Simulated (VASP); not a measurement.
A run of VASP 6.6.1 is set up as follows.

The input POSCAR:

```
AsAuI6
1.0
    6.5769636865      3.7972117560      2.3588404882
   -6.5769636865      3.7972117560      2.3588404882
    0.0000000000     -7.5944235085      2.3588404936
As Au I
1 1 6
Direct
    0.5000000000      0.5000000000      0.5000000000
    0.0000000000      0.0000000000      0.0000000000
    1.0469884967      0.3433138318      0.3433138318
    0.3433138318      1.0469884967      0.3433138318
    0.3433138318      0.3433138318      1.0469884967
   -0.0469884967      0.6566861682      0.6566861682
    0.6566861682     -0.0469884967      0.6566861682
    0.6566861682      0.6566861682     -0.0469884967
```

The input INCAR.step1:

```
SYSTEM = AsAuI6
  PREC = Accurate
  ENCUT = 520
  ISMEAR = -1
  SIGMA = 0.03
  LREAL = .FALSE.
  LASPH = .TRUE.
  NELM = 60
  NBANDS = 39
  GGA = PE
  ALGO = Normal
  EDIFF = 1E-4
  LWAVE = .TRUE.
  LCHARG = .FALSE.
```

File INCAR.step2:

```
SYSTEM = AsAuI6
  PREC = Accurate
  ENCUT = 520
  EDIFF = 1E-7
  ISMEAR = -1
  SIGMA = 0.03
  LREAL = .FALSE.
  LASPH = .TRUE.
  NELM = 60
  ALGO = Normal
  ISIF = 2
  LWAVE = .FALSE.
  LCHARG = .FALSE.
  METAGGA = R2SCAN
  LMIXTAU = .TRUE.
  LUSE_VDW = .TRUE.
  IVDW_NL = 2
  BPARAM = 11.95
  CPARAM = 0.0093
  NBANDS = 39
  ISTART = 1
```

File KPOINTS:

```
regular mesh
0
G
  4 4 4
  0 0 0
```

Potentials or basis: VASP PAW PBE potentials, release 64 (As, Au, I).

Run with:

```sh
$ cat potpaw_PBE.64/As/POTCAR potpaw_PBE.64/Au/POTCAR potpaw_PBE.64/I/POTCAR > POTCAR
$ cp INCAR.step1 INCAR
$ mpirun -np 1 vasp_std > vasp.out
$ cp INCAR.step2 INCAR
$ mpirun -np 1 vasp_std > vasp.out
```

Predict the pressure.

0.1 GPa.

Predict the band gap on the k mesh.

zero (bands 29 and 30 overlap by 1.71 eV).

Forces on the atoms (eV/Å):
```
As   0.000  0.000  0.000
Au   0.000  0.000  0.000
I   -0.009 -0.005  0.005
I    0.009 -0.005  0.005
I    0.000  0.010  0.005
I    0.009  0.005 -0.005
I   -0.009  0.005 -0.005
I    0.000 -0.010 -0.005
```

Caveat: the PAW data sets were made with another functional, which shifts forces and pressure a little; spin-orbit coupling is left out, which moves the levels of the heavy elements.

The VASP run behind this (8 atoms in its input) needed 48 min (wall time) on one MPI rank of Intel Xeon 8259CL. The host was shared, so the time is rough.
